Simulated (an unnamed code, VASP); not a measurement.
# Ta in VASP and in the unnamed code

INCAR

```
SYSTEM = Ta
ALGO     = Normal         ! electronic algorithm
EDIFF    = 1E-6           ! SCF threshold, eV
ENCUT    = 520            ! plane-wave cutoff, eV
ISIF     = 2              ! what is computed and relaxed
ISMEAR   = -1             ! smearing method
LASPH    = .True.         ! aspherical terms in the spheres
LCHARG   = .True.         ! write CHGCAR
LELF     = .True.         ! ELF
LREAL    = .False.        ! projectors in reciprocal space
LVHAR    = .True.       
LWAVE    = .False.        ! write WAVECAR
NBANDS   = 12             ! bands
NELM     = 100            ! most SCF steps
PREC     = Accurate       ! precision mode
SIGMA    = 0.6            ! smearing width, eV
```

Contents of KPOINTS:

```
k-points
0
Gamma
  14 14 14
  0 0 0
```

POSCAR

```
Ta
1.0
   -1.6276710318      1.6276710318      1.6276710318
    1.6276710318     -1.6276710318      1.6276710318
    1.6276710318      1.6276710318     -1.6276710318
Ta
1
Direct
    0.0000000000      0.0000000000      0.0000000000
```

Input for the unnamed code:

```yaml
crystal:
  lattice:
    - [-1.6276710318, 1.6276710318, 1.6276710318]
    - [1.6276710318, -1.6276710318, 1.6276710318]
    - [1.6276710318, 1.6276710318, -1.6276710318]
  atoms:
    - { symbol: Ta, position: [0.0, 0.0, 0.0] }
hamiltonian:
  xc: lda
  pseudopotentials:
    kind: paw
    paw:
      Ta: "pseudopotentials/Ta.paw"
basis:
  ecutwfc: 420
  fft_grid_basis: typed
kpoints:
  mp_grid: { grid: [14, 14, 14], shift: [0, 0, 0] }
magnetization:
  spin_polarized: false
scf:
  occupations: { method: fermi_dirac, width: 0.6 }
  lower_state_search: "off"
output:
  stress: true
```

Alike in both runs: task single point; functional LDA; k mesh 14 × 14 × 14; occupations fermi-dirac, width 0.6 eV; no spin polarisation.

|  | VASP | unnamed code |
| --- | --- | --- |
| version | VASP 6.6.1 | unnamed code |
| potentials or method | VASP PAW LDA potentials, release 64 (Ta_pv), cutoff 520 eV | plane waves (420 eV) with PAW, scalar-relativistic |
| valence electrons in the cell | 11 | 13 |

|  | VASP | unnamed code | unnamed code less VASP |
| --- | --- | --- | --- |
| pressure (GPa) | 6.2 | 5.3 | -0.91 |

LDA's correlation is that of Perdew and Zunger in VASP and of Perdew and Wang (1992) in the unnamed code. VASP's potentials hold 11 valence electrons a cell and the unnamed code's 13, so a difference there can come from the potentials and not from the codes.

Spin-orbit coupling is off throughout.

Cost of the runs:

|  | VASP | unnamed code |
| --- | --- | --- |
| wall time | not given | 0.76 s |
| run on | 1 core | 2 threads |
| processor | Intel Xeon 6975P-C | Arm Neoverse V1 |
| launch command | `mpirun -np 1 vasp_std > vasp.out` | `dft run input.yaml --threads 2 --pin off --max-ram 5120MiB --backend cpu --events-out ev --progress --plain --runs-dir out` |

Each time is that of a single run on a shared host, so it is rough. A time includes anything else that the run computed. The unnamed code was a development build. These times show the scale of the cost.
